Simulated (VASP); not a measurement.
Write the native input for VASP 6.6.1 that does the following.

| Property | Result |
| --- | --- |
| Task | single point |
| Functional | LDA |
| Potentials or basis | VASP PAW LDA potentials, release 64 (Al, O_h) |
| Cutoff | 1340 eV |
| k mesh | 6 × 6 × 6 |
| Occupations | gaussian, width 0.02 eV |
| Spin | no spin polarisation |
| Dipole correction | no |
| Further INCAR settings | ALGO = Normal; EDIFF = 1e-06; NBANDS = 35 |

The structure of Al2O3 lies in POSCAR:

```
Al2O3
1.0
    2.3643538321      1.3650603214      4.2965513472
   -2.3643538321      1.3650603214      4.2965513472
    0.0000000000     -2.7301206429      4.2965513472
Al O
4 6
Direct
    0.3519823809      0.3519823809      0.3519823809
    0.1480176191      0.1480176191      0.1480176191
    0.6480176191      0.6480176191      0.6480176191
    0.8519823809      0.8519823809      0.8519823809
    0.5558334230      0.9441665770      0.2500000000
    0.2500000000      0.5558334230      0.9441665770
    0.9441665770      0.2500000000      0.5558334230
    0.4441665770      0.0558334230      0.7500000000
    0.7500000000      0.4441665770      0.0558334230
    0.0558334230      0.7500000000      0.4441665770
```

These files were run (other wordings do the same):

INCAR

```
PREC     = Accurate       # precision mode
ENCUT    = 1340           # plane-wave cutoff, eV
EDIFF    = 1E-6           # SCF threshold, eV
ISMEAR   = 0              # smearing method
SIGMA    = 0.02           # smearing width, eV
LREAL    = F              # projectors in reciprocal space
LASPH    = T              # aspherical terms in the spheres
NELM     = 120            # most SCF steps
ALGO     = Normal         # electronic algorithm
ISIF     = 2              # what is computed and relaxed
LWAVE    = F              # write WAVECAR
LCHARG   = T              # write CHGCAR
GGA      = CA             # functional
LELF     = T              # ELF
LVHAR    = T            
NBANDS   = 35             # bands
GGA_COMPAT= F
```

KPOINTS

```
Automatic mesh
0
Gamma
  6 6 6
```

Potentials or basis: VASP PAW LDA potentials, release 64 (Al, O_h).

The run is started by

```sh
$ cat potpaw_LDA.64/Al/POTCAR potpaw_LDA.64/O_h/POTCAR > POTCAR
$ mpirun -np 1 vasp_std > vasp.out
```

It gave:

- Pressure: 0.6 GPa
- Largest force: 0.008 eV/Å
- Band gap on the k mesh: 6.45 eV

It took 7.2 min on 1 thread of AMD EPYC 7R13 Processor (Zen 3) (shared host), peak memory 0.55 GiB.
